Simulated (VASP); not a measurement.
# Mg2Si (Fm-3m) in VASP: notebook, part 2 of 2

VASP 6.6.1. Earlier steps stand in the parts before.

## (4) Electric field gradients, PBE (23.05 Å³/atom)

This run uses another cell than the first one, of 23.05 Å³/atom.

File INCAR:

```
PREC = Accurate ; ENCUT = 520
EDIFF = 1E-8 ; ISMEAR = -1
SIGMA = 0.05 ; LREAL = False
LASPH = True ; NELM = 120
ALGO = Normal ; ISIF = 2
LWAVE = False ; LCHARG = False
GGA = PE ; LEFG = True
NBANDS = 11 ; GGA_COMPAT = False
```

File KPOINTS:

```
Automatic mesh
0
Gamma
  9 9 9
```

File POSCAR:

```
Mg2Si
1.0
    0.0000000000      3.2576629676      3.2576629676
    3.2576629676      0.0000000000      3.2576629676
    3.2576629676      3.2576629676      0.0000000000
Mg Si
2 1
Direct
    0.2500000000      0.2500000000      0.2500000000
    0.7500000000      0.7500000000      0.7500000000
    0.0000000000      0.0000000000      0.0000000000
```

Potentials or basis: VASP PAW PBE potentials, release 64 (Mg, Si).

Run with:

```
$ cat potpaw_PBE.64/Mg/POTCAR potpaw_PBE.64/Si/POTCAR > POTCAR
$ mpirun -np 1 vasp_std > vasp.out
```

OUTCAR:

```text
PREC = Accurate
   ENCUT = 520
   EDIFF = 1E-8
   ISMEAR = -1
   LREAL = False
   LASPH = True
   NELM = 120
   ISIF = 2
   GGA = PE

 ion  position               nearest neighbor table
   1  0.250  0.250  0.250-   3 2.82   3 2.82   3 2.82   3 2.82   2 3.26   2 3.26   2 3.26   2 3.26
                             2 3.26   2 3.26
   2  0.750  0.750  0.750-   3 2.82   3 2.82   3 2.82   3 2.82   1 3.26   1 3.26   1 3.26   1 3.26
                             1 3.26   1 3.26
   3  0.000  0.000  0.000-   2 2.82   2 2.82   2 2.82   1 2.82   2 2.82   1 2.82   1 2.82   1 2.82

  LATTYP: Found a face centered cubic cell.
 ALAT       =     6.5153259352

[... 558 lines left out ...]

 Electric field gradients (V/A^2)
---------------------------------------------------------------------
 ion       V_xx      V_yy      V_zz      V_xy      V_xz      V_yz
---------------------------------------------------------------------
   1       0.000     0.000     0.000     0.000     0.000     0.000
   2       0.000     0.000     0.000     0.000     0.000     0.000
   3       0.000     0.000     0.000     0.000     0.000     0.000
---------------------------------------------------------------------

 Electric field gradients after diagonalization (V/A^2)
 (convention: |V_zz| > |V_xx| > |V_yy|)
----------------------------------------------------------------------
 ion       V_xx      V_yy      V_zz     asymmetry (V_yy - V_xx)/ V_zz
----------------------------------------------------------------------
   1      -0.000    -0.000     0.000       0.000
   2      -0.000    -0.000     0.000       0.000
   3      -0.000    -0.000     0.000       0.000
----------------------------------------------------------------------

           NMR quadrupolar parameters

 Cq : quadrupolar parameter    Cq=e*Q*V_zz/h
 eta: asymmetry parameters     (V_yy - V_xx)/ V_zz
 Q  : nuclear electric quadrupole moment in mb (millibarn)
----------------------------------------------------------------------
 ion       Cq(MHz)       eta       Q (mb)
----------------------------------------------------------------------
   1       0.000       0.000       1.000
   2       0.000       0.000       1.000
   3       0.000       0.000       1.000
----------------------------------------------------------------------
```

stdout:

```text
POSCAR found type information on POSCAR MgSi
 POSCAR found :  2 types and       3 ions
 scaLAPACK will be used
 LDA part: xc-table for (Slater+PW92), standard interpolation
 POSCAR, INCAR and KPOINTS ok, starting setup
 FFT: planning ... GRIDC
 FFT: planning ... GRID_SOFT
 FFT: planning ... GRID
 WAVECAR not read
 entering main loop
ion   1

ion   2

ion   3
```

Run time: 23 s. Hardware: 1 thread of Intel Xeon Platinum 8375C at 2.90GHz (Ice Lake), shared host; peak memory 0.21 GiB.

Results:

```
Free energy                             : -8.8615 eV
Pressure                                : -3.4 GPa
Band gap on the k mesh                  : 0.34 eV (least direct gap 1.43 eV)
Largest electric field gradient by atom : under 0.05 V/Å² on every atom
```

Levels at points of the mesh, in eV from the valence-band top:
```
           k point  band 2  band 3  band 4  band 5  band 6  band 7
(0.00, 0.00, 0.00)    0.00    0.00    0.00    1.43    2.47    2.47
```

Caveat: the cell stands under tension; semilocal functionals underestimate gaps, and a narrow one can read as zero; an odd mesh through Γ misses points on the zone boundary, where band edges can lie.

## (5) Electric field gradients, PBE (23.05 Å³/atom)

This run uses another cell than the first one, of 23.05 Å³/atom.

File INCAR:

```
SYSTEM = Mg2Si
PREC = Accurate ; ENCUT = 520
EDIFF = 1E-8 ; ISMEAR = -1
SIGMA = 0.05 ; LREAL = .FALSE.
LASPH = .TRUE. ; NELM = 120
ALGO = Normal ; ISIF = 2
LWAVE = .FALSE. ; LCHARG = .FALSE.
GGA = PE ; LEFG = .TRUE.
NBANDS = 11 ; GGA_COMPAT = .FALSE.
```

File KPOINTS:

```
regular mesh
0
G
  9 9 9
  0 0 0
```

POSCAR is that of step 4.

Potentials or basis: VASP PAW PBE potentials, release 64 (Mg, Si).

Run with:

```
$ cat potpaw_PBE.64/Mg/POTCAR potpaw_PBE.64/Si/POTCAR > POTCAR
$ mpirun -np 1 vasp_std > vasp.out
```

OUTCAR:

```text
SYSTEM = Mg2Si
   PREC = Accurate
   ENCUT = 520
   EDIFF = 1E-8
   ISMEAR = -1
   LREAL = .FALSE.
   LASPH = .TRUE.
   NELM = 120
   ISIF = 2
   GGA = PE

 ion  position               nearest neighbor table
   1  0.250  0.250  0.250-   3 2.82   3 2.82   3 2.82   3 2.82   2 3.26   2 3.26   2 3.26   2 3.26
                             2 3.26   2 3.26
   2  0.750  0.750  0.750-   3 2.82   3 2.82   3 2.82   3 2.82   1 3.26   1 3.26   1 3.26   1 3.26
                             1 3.26   1 3.26
   3  0.000  0.000  0.000-   2 2.82   2 2.82   2 2.82   1 2.82   2 2.82   1 2.82   1 2.82   1 2.82

  LATTYP: Found a face centered cubic cell.
 ALAT       =     6.5153259352

  Lattice vectors:

 A1 = (   0.0000000000,   3.2576629676,   3.2576629676)
 A2 = (   3.2576629676,   0.0000000000,   3.2576629676)
 A3 = (   3.2576629676,   3.2576629676,   0.0000000000)

Analysis of symmetry for initial positions (statically):
=====================================================================
 Subroutine PRICEL returns:
 Original cell was already a primitive cell.

 Routine SETGRP: Setting up the symmetry group for a
 face centered cubic supercell.

 Subroutine GETGRP returns: Found 48 space group operations
 (whereof 48 operations were pure point group operations)
 out of a pool of 48 trial point group operations.

The static configuration has the point symmetry O_h .

Analysis of symmetry for dynamics (positions and initial velocities):
=====================================================================
 Subroutine PRICEL returns:
 Original cell was already a primitive cell.

 Routine SETGRP: Setting up the symmetry group for a
 face centered cubic supercell.

[... 494 lines left out ...]
     11      11.7527      0.00000

 [... further k-points ...]

------------------------ aborting loop because EDIFF is reached ----------------------------------------

  FORCE on cell =-STRESS in cart. coord.  units (eV):
  Direction    XX          YY          ZZ          XY          YZ          ZX
  --------------------------------------------------------------------------------------
  -------------------------------------------------------------------------------------
  Total       -1.4736825     -1.4736825     -1.4736825      0.0000000     -0.0000000      0.0000000
  in kB      -34.1480622    -34.1480622    -34.1480622      0.0000000     -0.0000000      0.0000000
  external PRESSURE =     -34.1480622 kB  Pullay stress =       0.0000000 kB

 VOLUME and BASIS-vectors are now :
 -----------------------------------------------------------------------------
  energy-cutoff  :      520.00
  volume of cell :       69.14
      direct lattice vectors                 reciprocal lattice vectors
     0.000000000  3.257662968  3.257662968    -0.153484263  0.153484263  0.153484263
     3.257662968  0.000000000  3.257662968     0.153484263 -0.153484263  0.153484263
     3.257662968  3.257662968  0.000000000     0.153484263  0.153484263 -0.153484263

 POSITION                                       TOTAL-FORCE (eV/Angst)
 -----------------------------------------------------------------------------------
      1.62883      1.62883      1.62883        -0.000000     -0.000000     -0.000000
      4.88649      4.88649      4.88649         0.000000      0.000000      0.000000
      0.00000      0.00000      0.00000        -0.000000     -0.000000      0.000000
 -----------------------------------------------------------------------------------
    total drift:                               -0.000000     -0.000000     -0.000000

  FREE ENERGIE OF THE ION-ELECTRON SYSTEM (eV)
  ---------------------------------------------------
  free  energy   TOTEN  =        -8.8615241780 eV

  energy  without entropy=       -8.8610420272  energy(sigma->0) =       -8.86128310

 Electric field gradients (V/A^2)
---------------------------------------------------------------------
 ion       V_xx      V_yy      V_zz      V_xy      V_xz      V_yz
---------------------------------------------------------------------
   1       0.000     0.000     0.000     0.000     0.000     0.000
   2       0.000     0.000     0.000     0.000     0.000     0.000
   3       0.000     0.000     0.000     0.000     0.000     0.000
---------------------------------------------------------------------

 Electric field gradients after diagonalization (V/A^2)
 (convention: |V_zz| > |V_xx| > |V_yy|)
----------------------------------------------------------------------
 ion       V_xx      V_yy      V_zz     asymmetry (V_yy - V_xx)/ V_zz
----------------------------------------------------------------------
   1      -0.000    -0.000     0.000       0.000
   2      -0.000    -0.000     0.000       0.000
   3      -0.000    -0.000     0.000       0.000
----------------------------------------------------------------------

           NMR quadrupolar parameters

 Cq : quadrupolar parameter    Cq=e*Q*V_zz/h
 eta: asymmetry parameters     (V_yy - V_xx)/ V_zz
 Q  : nuclear electric quadrupole moment in mb (millibarn)
----------------------------------------------------------------------
 ion       Cq(MHz)       eta       Q (mb)
----------------------------------------------------------------------
   1       0.000       0.000       1.000
   2       0.000       0.000       1.000
   3       0.000       0.000       1.000
----------------------------------------------------------------------
```

OSZICAR:

```text
N       E                     dE             d eps       ncg     rms          rms(c)
DAV:   1     0.398216776088E+01    0.39822E+01   -0.25931E+03   770   0.518E+02
DAV:   2    -0.873445449426E+01   -0.12717E+02   -0.11556E+02   991   0.609E+01
DAV:   3    -0.940875082435E+01   -0.67430E+00   -0.67113E+00   966   0.113E+01
DAV:   4    -0.941443781682E+01   -0.56870E-02   -0.56861E-02   917   0.129E+00
DAV:   5    -0.941450081365E+01   -0.62997E-04   -0.62996E-04   970   0.139E-01    0.336E+00
DAV:   6    -0.892288024655E+01    0.49162E+00   -0.10777E+00   860   0.337E+00    0.178E+00
DAV:   7    -0.886195121956E+01    0.60929E-01   -0.35075E-01   916   0.210E+00    0.877E-01
DAV:   8    -0.886166487215E+01    0.28635E-03   -0.15235E-02   836   0.611E-01    0.252E-01
DAV:   9    -0.886144575795E+01    0.21911E-03   -0.81561E-04   892   0.122E-01    0.134E-01
DAV:  10    -0.886153505272E+01   -0.89295E-04   -0.25024E-04   863   0.677E-02    0.515E-02
DAV:  11    -0.886152460775E+01    0.10445E-04   -0.23404E-05   910   0.180E-02    0.203E-02
DAV:  12    -0.886152412746E+01    0.48029E-06   -0.10248E-05   815   0.127E-02    0.391E-03
DAV:  13    -0.886152411884E+01    0.86211E-08   -0.22196E-07   929   0.268E-03    0.363E-03
DAV:  14    -0.886152415209E+01   -0.33246E-07   -0.24723E-08   818   0.676E-04    0.358E-04
DAV:  15    -0.886152417951E+01   -0.27425E-07   -0.25185E-08   687   0.535E-04    0.347E-04
DAV:  16    -0.886152417800E+01    0.15166E-08   -0.10979E-09   427   0.187E-04
   1 F= -.88615242E+01 E0= -.88612831E+01  d E =-.482151E-03
```

Wall time 22 s (1 thread of Intel Xeon Platinum 8375C at 2.90GHz (Ice Lake), shared host); peak memory 0.2 GiB.

What came out:

- Free energy: -8.8615 eV
- Pressure: -3.4 GPa
- Band gap on the k mesh: 0.34 eV (least direct gap 1.43 eV)
- Largest electric field gradient by atom: under 0.05 V/Å² on every atom

Levels at points of the mesh, in eV from the valence-band top:
```tsv
k point	band 2	band 3	band 4	band 5	band 6	band 7
(0.00, 0.00, 0.00)	0.00	0.00	0.00	1.43	2.47	2.47
```

Caveat: the cell stands under tension; semilocal functionals underestimate gaps, and a narrow one can read as zero; an odd mesh through Γ misses points on the zone boundary, where band edges can lie.
